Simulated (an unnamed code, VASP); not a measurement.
Tl: VASP beside the unnamed code

```
Tl
1.0
     5.82000    0.00000    0.00000
    -2.91000    5.04027    0.00000
     0.00000    0.00000    3.56791
Tl
3
Direct
  0.00000 0.00000 0.00000
  0.33333 0.66667 0.50000
  0.66667 0.33333 0.50000
```

Alike in both runs: task single point; functional PBE; k mesh 6 × 6 × 6; occupations gaussian, width 0.1 eV; no spin polarisation.

|  | VASP | unnamed code |
| --- | --- | --- |
| version | VASP 6.6.1 | unnamed code |
| potentials or method | VASP PAW PBE potentials, release 64 (Tl_d) | scalar-relativistic, plane waves, PAW |
| plane-wave cutoff (eV) | 520 | 420 |
| valence electrons in the cell | 39 | 39 |

```tsv
	VASP	unnamed code	unnamed code less VASP
gap on the k mesh at the Fermi level (eV)	none	none	-
pressure (GPa)	-2.1	-2.0	+0.07
traceless stress, the component that is largest in VASP (GPa)	0.10	0.09	-0.006
```

A gap of «none» marks a metal or a gap that the smearing closes.

Spin-orbit coupling is off throughout.
